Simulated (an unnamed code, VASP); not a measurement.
## One calculation of WSe2, two programs

```xyz
6
Lattice="3.3312 0.0000 0.0000 -1.6656 2.8849 0.0000 0.0000 0.0000 43.4680" Properties=species:S:1:pos:R:3 pbc="T T T"
W     0.0000    1.9233   18.1837
W     1.6656    0.9616   11.8163
Se    1.6656    0.9616   19.8508
Se    1.6656    0.9616   16.5175
Se    0.0000    1.9233   13.4825
Se    0.0000    1.9233   10.1492
```

Alike in both runs: functional PBE; dispersion D3(BJ); k mesh 12 × 12 × 1; no spin polarisation.

The unnamed code relaxed the structure, and its values are those at the end. VASP's run is a single point on that final structure, the one shown.

```csv
,VASP,unnamed code
version,VASP 6.6.1,unnamed code
potentials or method,"VASP PAW PBE potentials, release 64 (W_sv, Se)","scalar-relativistic, plane waves, PAW"
plane-wave cutoff (eV),400,420
occupations,"gaussian, width 0.01 eV",fixed
valence electrons in the cell,52,92
```

The unnamed code gave:

| Item | Value |
| --- | --- |
| gap on the k mesh at the Fermi level (eV) | 1.22 |
| least direct gap on the mesh (eV) | 1.44 |
| rms of the force components (eV/Å) | 0.000 |

Question: Which values does VASP return?

Answer: gap on the k mesh at the Fermi level (eV): 1.22; least direct gap on the mesh (eV): 1.44; rms of the force components (eV/Å): 0.021.

VASP's potentials hold 52 valence electrons a cell and the unnamed code's 92, so a difference there can come from the potentials and not from the codes. The unnamed code's warnings: slab cell height set.

Spin-orbit coupling is off throughout.

Run times:

- unnamed code: 30 s of wall time on 8 threads of an Intel Xeon Platinum 8488C (Sapphire Rapids), started by `dft run input.yaml --threads 8 --pin off --max-ram 22528MiB --backend cpu --events-out ev --progress --plain --runs-dir out`.

Each run was timed once on a shared host, so it is rough. The unnamed code's time covers its whole relaxation, of 6 steps. The unnamed code was a development build.
